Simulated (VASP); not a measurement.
# CoSn3 (Pm-3m) in VASP: a series of runs

The runs below take CoSn3 through single point, with PBE.

Everything below comes from runs of VASP 6.6.1. Logs are shortened: lines on timing, memory, paths and dates and some standing lists are left out, and cuts for length are marked.

**1. The cell of the first run**

Symmetry: Pm-3m, No. 221, cubic system. The conventional cell has a = 4.256 Å, b = 4.256 Å, c = 4.256 Å, α = 90.00°, β = 90.00°, γ = 90.00°. Sn (site symmetry 4/mmm) has 8 Sn at 3.01 Å and 4 Co at 3.01 Å within 4.0 Å. Co (site symmetry m-3m) has 12 Sn at 3.01 Å within 4.0 Å.

**2. Single point, PBE, collinear spin, ferromagnetic start**

Input file INCAR:

```
PREC     = Accurate       # precision mode
ENCUT    = 520            # plane-wave cutoff, eV
EDIFF    = 1E-6           # SCF threshold, eV
ISMEAR   = 0              # smearing method
SIGMA    = 0.1            # smearing width, eV
LREAL    = False          # projectors in reciprocal space
LASPH    = True           # aspherical terms in the spheres
NELM     = 150            # most SCF steps
ALGO     = Fast           # electronic algorithm
ISIF     = 2              # what is computed and relaxed
LWAVE    = False          # write WAVECAR
LCHARG   = True           # write CHGCAR
ISPIN    = 2              # spin polarisation
MAGMOM   = 0 0 0 2        # initial moments
LORBIT   = 11             # projections on sites
LMAXMIX  = 4              # l up to which the mixer works
GGA      = PE             # functional
LELF     = True           # ELF
LVHAR    = True         
NBANDS   = 38             # bands
```

Input file KPOINTS:

```
regular mesh
0
Gamma
  4 4 4
```

Input file POSCAR:

```
CoSn3
1.0
    4.2557164470      0.0000000000      0.0000000000
    0.0000000000      4.2557164470      0.0000000000
    0.0000000000      0.0000000000      4.2557164470
Sn Co
3 1
Direct
    0.0000000000      0.5000000000      0.5000000000
    0.5000000000      0.0000000000      0.5000000000
    0.5000000000      0.5000000000      0.0000000000
    0.0000000000      0.0000000000      0.0000000000
```

Potentials or basis: VASP PAW PBE potentials, release 64 (Sn_d, Co).

Launch:

```console
> cat potpaw_PBE.64/Sn_d/POTCAR potpaw_PBE.64/Co/POTCAR > POTCAR
> mpirun -np 1 vasp_std > vasp.out
```

OUTCAR:

```text
PREC = Accurate
   ENCUT = 520
   EDIFF = 1E-6
   ISMEAR = 0
   LREAL = False
   LASPH = True
   NELM = 150
   ISIF = 2
   ISPIN = 2
   LORBIT = 11
   GGA = PE

 ion  position               nearest neighbor table
   1  0.000  0.500  0.500-   2 3.01   3 3.01   4 3.01   3 3.01   4 3.01   2 3.01   4 3.01   4 3.01
                             2 3.01   3 3.01   3 3.01   2 3.01
   2  0.500  0.000  0.500-   1 3.01   3 3.01   4 3.01   3 3.01   4 3.01   1 3.01   3 3.01   3 3.01
                             1 3.01   4 3.01   4 3.01   1 3.01
   3  0.500  0.500  0.000-   1 3.01   2 3.01   4 3.01   1 3.01   2 3.01   2 3.01   4 3.01   2 3.01
                             1 3.01   4 3.01   1 3.01   4 3.01
   4  0.000  0.000  0.000-   1 3.01   2 3.01   3 3.01   1 3.01   2 3.01   1 3.01   3 3.01   1 3.01
                             2 3.01   3 3.01   2 3.01   3 3.01

  LATTYP: Found a simple cubic cell.
 ALAT       =     4.2557164470

  Lattice vectors:

 A1 = (   4.2557164470,   0.0000000000,   0.0000000000)
 A2 = (   0.0000000000,   4.2557164470,   0.0000000000)
 A3 = (   0.0000000000,   0.0000000000,   4.2557164470)

Analysis of symmetry for initial positions (statically):
=====================================================================
 Subroutine PRICEL returns:
 Original cell was already a primitive cell.

 Routine SETGRP: Setting up the symmetry group for a
 simple cubic supercell.

 Subroutine GETGRP returns: Found 48 space group operations
 (whereof 48 operations were pure point group operations)
 out of a pool of 48 trial point group operations.

The static configuration has the point symmetry O_h .

Analysis of symmetry for dynamics (positions and initial velocities):
=====================================================================
 Subroutine PRICEL returns:
 Original cell was already a primitive cell.

 Routine SETGRP: Setting up the symmetry group for a
 simple cubic supercell.

 Subroutine GETGRP returns: Found 48 space group operations
 (whereof 48 operations were pure point group operations)
 out of a pool of 48 trial point group operations.

The dynamic configuration has the point symmetry O_h .

Analysis of structural, dynamic, and magnetic symmetry:
=====================================================================
 Subroutine PRICEL returns:
 Original cell was already a primitive cell.

 Routine SETGRP: Setting up the symmetry group for a
 simple cubic supercell.

 Subroutine GETGRP returns: Found 48 space group operations
 (whereof 48 operations were pure point group operations)
 out of a pool of 48 trial point group operations.

The overall configuration has the point symmetry O_h .

 Subroutine INISYM returns: Found 48 space group operations
 (whereof 48 operations are pure point group operations),
 and found     1 'primitive' translations

----------------------------------------------------------------------------------------

                                     Primitive cell

  volume of cell :      77.0758

  direct lattice vectors                    reciprocal lattice vectors
     4.255716447  0.000000000  0.000000000     0.234978061  0.000000000  0.000000000
     0.000000000  4.255716447  0.000000000     0.000000000  0.234978061  0.000000000
     0.000000000  0.000000000  4.255716447     0.000000000  0.000000000  0.234978061

  length of vectors
     4.255716447  4.255716447  4.255716447     0.234978061  0.234978061  0.234978061

  position of ions in fractional coordinates (direct lattice)
     0.000000000  0.500000000  0.500000000
     0.500000000  0.000000000  0.500000000
     0.500000000  0.500000000  0.000000000
     0.000000000  0.000000000  0.000000000

  ion indices of the primitive-cell ions
   primitive index   ion index
                 1           1
                 2           2
                 3           3
                 4           4

----------------------------------------------------------------------------------------
[... 22 lines left out ...]

 Found     10 irreducible k-points:

 Following reciprocal coordinates:
            Coordinates               Weight
  0.000000  0.000000  0.000000      1.000000
  0.250000  0.000000  0.000000      6.000000
  0.500000  0.000000  0.000000      3.000000
  0.250000  0.250000  0.000000     12.000000
  0.500000  0.250000  0.000000     12.000000
  0.500000  0.500000  0.000000      3.000000
  0.250000  0.250000  0.250000      8.000000
  0.500000  0.250000  0.250000     12.000000
  0.500000  0.500000  0.250000      6.000000
  0.500000  0.500000  0.500000      1.000000
   k-points           NKPTS =     10   k-points in BZ     NKDIM =     10   number of bands    NBANDS=     38
   number of dos      NEDOS =    301   number of ions     NIONS =      4
   total plane-waves  NPLWV =  32768
   dimension x,y,z NGX =    32 NGY =   32 NGZ =   32
   dimension x,y,z NGXF=    64 NGYF=   64 NGZF=   64
   ions per type =               3   1
   NGX,Y,Z   is equivalent  to a cutoff of  12.50, 12.50, 12.50 a.u.
   NGXF,Y,Z  is equivalent  to a cutoff of  25.00, 25.00, 25.00 a.u.
 SYSTEM =  unknown system
   PREC   = accura    normal or accurate (medium, high low for compatibility)
   ISTART =      0    job   : 0-new  1-cont  2-samecut
   ICHARG =      2    charge: 1-file 2-atom 10-const
   ISPIN  =      2    spin polarized calculation?
   LNONCOLLINEAR =      F non collinear calculations
   LSORBIT =      F    spin-orbit coupling
   LASPH  =      T    aspherical Exc in radial PAW
   ENCUT  =  520.0 eV  38.22 Ry    6.18 a.u.   7.91  7.91  7.91*2*pi/ulx,y,z
   NELM   =    150;   NELMIN=  2; NELMDL= -5     # of ELM steps
   EDIFF  = 0.1E-05   stopping-criterion for ELM
   LREAL  =      F    real-space projection
   EDIFFG = 0.1E-04   stopping-criterion for IOM
   NSW    =      0    number of steps for IOM
   IBRION =     -1    ionic relax: 0-MD 1-quasi-New 2-CG
   NFREE  =      0    steps in history (QN), initial steepest desc. (CG)
   ISIF   =      2    stress and relaxation
   ISYM   =      2    0-nonsym 1-usesym 2-fastsym
   POTIM  = 0.5000    time-step for ionic-motion
   TEBEG  =    0.0;   TEEND  =   0.0 temperature during run
   PSTRESS=    0.0 pullay stress
   NELECT =      51.0000    total number of electrons
   NUPDOWN=      -1.0000    fix difference up-down
   EMIN   =  10.00;   EMAX   =-10.00  energy-range for DOS
   EFERMI =   0.00;   METHOD = LEGACY
   ISMEAR =     0;   SIGMA  =   0.10  broadening in eV -4-tet -1-fermi 0-gaus
   EFERMI_NEDOS =   21; number of points for ismear=-14 and -15
   IALGO  =     68    algorithm
   IMIX   =      4    mixing-type and parameters
     AMIX     =   0.40;   BMIX     =  1.00
     AMIX_MAG =   1.60;   BMIX_MAG =  1.00
  volume/ion in A,a.u.               =      19.27       130.03
  Fermi-wavevector in a.u.,A,eV,Ry     =   1.426567  2.695821 27.689131  2.035094
  Thomas-Fermi vector in A             =   2.546830
   LORBIT       =     11    0 simple, 1 ext, 2 COOP (PROOUT), +10 PAW based schemes
   GGA     = PE    functional components
   LHFCALC =     F    Hartree Fock is set to
   AEXX    =    0.0000 exact exchange contribution
   IVDW    =     0    specifies the selected vdW correction
   LEPSILON=     F    determine dielectric tensor
   LRPA    =     F    only Hartree local field effects (RPA)
 spin polarized calculation
 RMM-DIIS sequential band-by-band and
 Gauss-broadening in eV      SIGMA  =   0.10
  energy-cutoff  :      520.00
  volume of cell :       77.08
 maximum number of plane-waves:      2103
 NGX is ok and might be reduce to    32
   NGX = 15   NGY = 15   NGZ = 15

 number of electron      51.0000038 magnetization       1.3719197

 Free energy of the ion-electron system (eV)
  ---------------------------------------------------
  ext. energy  EPLUGINS =         0.00000000
  ---------------------------------------------------
  free energy    TOTEN  =       -16.34993175 eV

  energy without entropy =      -16.33236841  energy(sigma->0) =      -16.34115008

 E-fermi :  10.7946     XC(G=0): -11.6777

 val. band max:       10.7094985212   @ k =   0.2500   0.2500   0.0000
 cond. band min:      10.7966454618   @ k =   0.2500   0.2500   0.0000
 fundamental gap:      0.0871469406
 Fermi energy:        10.7946262778

 spin component 1

 k-point     1 :       0.0000    0.0000    0.0000
  band No.  band energies     occupation
      1     -11.1664      1.00000
      2     -11.1664      1.00000
      3     -11.1664      1.00000
      4     -11.1525      1.00000
      5     -10.9267      1.00000
      6     -10.9267      1.00000
[... 389 lines left out ...]
     36      22.0161      0.00000
     37      22.0265      0.00000
 Fermi energy:        10.7946262778

 spin component 2

 k-point     1 :       0.0000    0.0000    0.0000
  band No.  band energies     occupation
      1     -11.1539      1.00000
      2     -11.1539      1.00000
      3     -11.1539      1.00000
      4     -11.1325      1.00000
      5     -10.9239      1.00000
      6     -10.9239      1.00000
[... 389 lines left out ...]
     36      22.1012      0.00000
     37      22.1077      0.00000
 [bands above 37 left out]

------------------------ aborting loop because EDIFF is reached ----------------------------------------

  FORCE on cell =-STRESS in cart. coord.  units (eV):
  Direction    XX          YY          ZZ          XY          YZ          ZX
  --------------------------------------------------------------------------------------
  -------------------------------------------------------------------------------------
  Total        6.6151421      6.6151421      6.6151421      0.0000000      0.0000000      0.0000000
  in kB      137.5091860    137.5091860    137.5091860      0.0000000      0.0000000      0.0000000
  external PRESSURE =     137.5091860 kB  Pullay stress =       0.0000000 kB

 VOLUME and BASIS-vectors are now :
 -----------------------------------------------------------------------------
  energy-cutoff  :      520.00
  volume of cell :       77.08
      direct lattice vectors                 reciprocal lattice vectors
     4.255716447  0.000000000  0.000000000     0.234978061  0.000000000  0.000000000
     0.000000000  4.255716447  0.000000000     0.000000000  0.234978061  0.000000000
     0.000000000  0.000000000  4.255716447     0.000000000  0.000000000  0.234978061

 POSITION                                       TOTAL-FORCE (eV/Angst)
 -----------------------------------------------------------------------------------
      0.00000      2.12786      2.12786         0.000000      0.000000      0.000000
      2.12786      0.00000      2.12786         0.000000      0.000000      0.000000
      2.12786      2.12786      0.00000         0.000000      0.000000      0.000000
      0.00000      0.00000      0.00000         0.000000      0.000000      0.000000
 -----------------------------------------------------------------------------------
    total drift:                                0.000000     -0.000000     -0.000000

  FREE ENERGIE OF THE ION-ELECTRON SYSTEM (eV)
  ---------------------------------------------------
  free  energy   TOTEN  =       -16.3499317512 eV

  energy  without entropy=      -16.3323684115  energy(sigma->0) =      -16.34115008

 total charge

# of ion       s       p       d       tot
------------------------------------------
    1        1.240   1.097  10.045  12.383
    2        1.240   1.097  10.045  12.383
    3        1.240   1.097  10.045  12.383
    4        0.348   0.231   7.395   7.974
--------------------------------------------------
tot          4.069   3.523  37.530  45.122

 magnetization (x)

# of ion       s       p       d       tot
------------------------------------------
    1        0.020   0.005   0.001   0.025
    2        0.020   0.005   0.001   0.025
    3        0.020   0.005   0.001   0.025
    4        0.006   0.008   1.283   1.297
--------------------------------------------------
tot          0.066   0.022   1.285   1.373
```

Wall time 26 s (1 thread of Intel Xeon 6975P-C (Granite Rapids), shared host); peak memory 0.22 GiB.

What came out:

```yaml
Free_energy: -16.3499 eV
Pressure: 13.8 GPa
Net_moment: 1.37 μB per cell
Site_moments: Sn +0.03; Co +1.30 μB
Valence_electrons_inside_the_program's_atomic_spheres: Sn 12.38; Co 7.97
```

Levels at points of the mesh, in eV from the Fermi level:
Spin up:
```csv
k point,band 22,band 23,band 24,band 25,band 26,band 27,band 28,band 29,band 30,band 31
"(0.00, 0.00, 0.00)",-1.78,-1.78,-1.78,-0.69,-0.69,0.05,3.47,3.47,3.47,4.93
"(0.50, 0.00, 0.00)",-1.78,-1.51,-0.44,-0.44,-0.42,-0.42,0.56,0.65,1.95,6.16
"(0.50, 0.50, 0.00)",-1.65,-1.42,-1.41,0.18,0.47,1.54,1.54,1.87,1.87,3.79
"(0.50, 0.50, 0.50)",-4.81,-1.35,-1.35,-1.27,-1.18,-1.18,-1.18,8.35,8.35,9.25
```
Spin down:
```csv
k point,band 21,band 22,band 23,band 24,band 25,band 26,band 27,band 28,band 29,band 30
"(0.00, 0.00, 0.00)",-3.88,-0.44,-0.44,-0.44,0.13,0.13,0.23,3.45,3.45,3.45
"(0.50, 0.00, 0.00)",-2.01,-0.73,-0.43,-0.42,-0.42,0.60,0.60,0.72,0.81,2.39
"(0.50, 0.50, 0.00)",-1.54,-0.62,-0.58,-0.52,0.26,0.95,1.54,1.54,2.44,2.44
"(0.50, 0.50, 0.50)",-4.82,-4.82,-1.12,-0.43,-0.43,0.23,0.23,0.23,8.42,8.42
```

Caveat: the k points lie up to 0.37 Å⁻¹ apart; spin-orbit coupling is left out, which moves the levels of the heavy elements.

**3. Single point, PBE**

This run uses another cell than the first one, of 22.66 Å³/atom.

Input file INCAR:

```
  PREC = Accurate
  ENCUT = 520
  EDIFF = 1E-6
  ISMEAR = 0
  SIGMA = 0.1
  LREAL = F
  LASPH = T
  NELM = 100
  ALGO = Fast
  ISIF = 2
  LWAVE = F
  LCHARG = F
  GGA = PE
  NBANDS = 34
```

Input file KPOINTS:

```
regular mesh
0
Gamma
  10 10 10
```

Input file POSCAR:

```
CoSn3
1.0
    4.4922809632      0.0000000000      0.0000000000
    0.0000000000      4.4922809632      0.0000000000
    0.0000000000      0.0000000000      4.4922809632
Sn Co
3 1
Direct
    0.0000000000      0.5000000000      0.5000000000
    0.5000000000      0.0000000000      0.5000000000
    0.5000000000      0.5000000000      0.0000000000
    0.0000000000      0.0000000000      0.0000000000
```

Potentials or basis: VASP PAW PBE potentials, release 64 (Sn_d, Co).

Launch:

```console
> cat potpaw_PBE.64/Sn_d/POTCAR potpaw_PBE.64/Co/POTCAR > POTCAR
> mpirun -np 1 vasp_std > vasp.out
```

Wall time 73 s (1 thread of Intel Xeon 6975P-C (Granite Rapids), shared host); peak memory 0.3 GiB.

It converged, with:

| Item | Value |
| --- | --- |
| Free energy | -16.6893 eV |
| Pressure | -1.6 GPa |
| Band gap on the k mesh | zero (an odd number of electrons rules out a gap without spin polarisation) |

Levels at points of the mesh, in eV from the Fermi level:
| k point | band 22 | band 23 | band 24 | band 25 | band 26 | band 27 | band 28 | band 29 |
| --- | --- | --- | --- | --- | --- | --- | --- | --- |
| (0.00, 0.00, 0.00) | -0.58 | -0.58 | -0.58 | -0.14 | -0.14 | 0.24 | 3.08 | 3.08 |
| (0.50, 0.00, 0.00) | -0.65 | -0.56 | -0.19 | -0.19 | 0.26 | 0.26 | 0.29 | 0.80 |
| (0.50, 0.50, 0.00) | -0.70 | -0.48 | -0.45 | 0.23 | 0.30 | 1.20 | 1.20 | 1.93 |
| (0.50, 0.50, 0.50) | -3.95 | -0.90 | -0.39 | -0.39 | -0.15 | -0.15 | -0.15 | 7.16 |

Caveat: spin-orbit coupling is left out, which moves the levels of the heavy elements; the run has no spin polarisation. Spin polarisation is off, so any magnetic state and its effect on volume and gap are missing.

**4. Single point, PBE, collinear spin, ferromagnetic start**

This run uses another cell than the first one, of 22.59 Å³/atom.

Input file INCAR:

```
SYSTEM = CoSn3
  ALGO = Normal
  EDIFF = 1E-6
  ENCUT = 520
  GGA = PE
  ISIF = 2
  ISMEAR = 0
  ISPIN = 2
  LASPH = .TRUE.
  LCHARG = .FALSE.
  LMAXMIX = 4
  LORBIT = 11
  LREAL = .FALSE.
  LWAVE = .FALSE.
  MAGMOM = 0 0 0 1.46
  NBANDS = 38
  NELM = 150
  PREC = Accurate
  SIGMA = 0.1
```

Input file KPOINTS:

```
k-points
0
G
  6 6 6
  0 0 0
```

Input file POSCAR:

```
CoSn3
1.0
    4.4875722022      0.0000000000      0.0000000000
    0.0000000000      4.4875722022      0.0000000000
    0.0000000000      0.0000000000      4.4875722022
Sn Co
3 1
Direct
    0.0000000000      0.5000000000      0.5000000000
    0.5000000000      0.0000000000      0.5000000000
    0.5000000000      0.5000000000      0.0000000000
    0.0000000000      0.0000000000      0.0000000000
```

Launch:

```console
> cat potpaw_PBE.64/Sn_d/POTCAR potpaw_PBE.64/Co/POTCAR > POTCAR
> mpirun -np 1 vasp_std > vasp.out
```

It took 60 s on 1 thread of Intel Xeon 6975P-C (Granite Rapids), shared host; peak memory 0.29 GiB.

Results (log left out):

- Free energy: -16.8409 eV
- Pressure: 0.3 GPa
- Net moment: 1.60 μB per cell
- Site moments: Sn +0.01; Co +1.60 μB
- Valence electrons inside the program's atomic spheres: Sn 12.22; Co 7.80

Levels at points of the mesh, in eV from the Fermi level:
Spin up:
| k point | band 24 | band 25 | band 26 | band 27 | band 28 | band 29 |
| --- | --- | --- | --- | --- | --- | --- |
| (0.00, 0.00, 0.00) | -1.96 | -1.08 | -1.08 | 0.01 | 3.10 | 3.10 |
| (0.50, 0.00, 0.00) | -0.63 | -0.63 | -0.24 | -0.24 | -0.02 | 0.78 |
| (0.50, 0.50, 0.00) | -1.45 | 0.00 | 0.25 | 1.17 | 1.17 | 1.50 |
| (0.50, 0.50, 0.50) | -1.56 | -1.56 | -1.43 | -1.43 | -1.22 | 7.21 |
Spin down:
| k point | band 22 | band 23 | band 24 | band 25 | band 26 | band 27 | band 28 | band 29 |
| --- | --- | --- | --- | --- | --- | --- | --- | --- |
| (0.00, 0.00, 0.00) | -0.20 | -0.20 | -0.20 | -0.14 | -0.14 | 0.23 | 3.06 | 3.06 |
| (0.50, 0.00, 0.00) | -0.68 | -0.25 | -0.25 | -0.19 | 0.28 | 0.61 | 0.61 | 0.82 |
| (0.50, 0.50, 0.00) | -0.51 | -0.49 | -0.46 | 0.29 | 0.57 | 1.16 | 1.16 | 2.13 |
| (0.50, 0.50, 0.50) | -4.03 | -0.99 | -0.40 | -0.40 | 0.27 | 0.27 | 0.27 | 7.25 |

Caveat: spin-orbit coupling is left out, which moves the levels of the heavy elements.

**5. The runs side by side**

```csv
spin,cell,k mesh,gap on the mesh (eV),pressure (GPa),moment (μB)
"collinear, ferromagnetic start","a = 4.256 Å, 4 atoms",4 × 4 × 4,none,13.8,1.37
off,"a = 4.492 Å, 4 atoms",10 × 10 × 10,none,-1.6,-
"collinear, ferromagnetic start","a = 4.488 Å, 4 atoms",6 × 6 × 6,none,0.3,1.60
```

Alike in all rows: task single point; level PBE; potentials or basis VASP PAW PBE potentials, release 64 (Sn_d, Co); cutoff (eV) 520; smearing gaussian 0.1 eV.

Caveats: some runs use coarse meshes; spin-orbit coupling is left out, which moves the levels of the heavy elements.

Absolute energies hang on the potentials; compare differences alone.
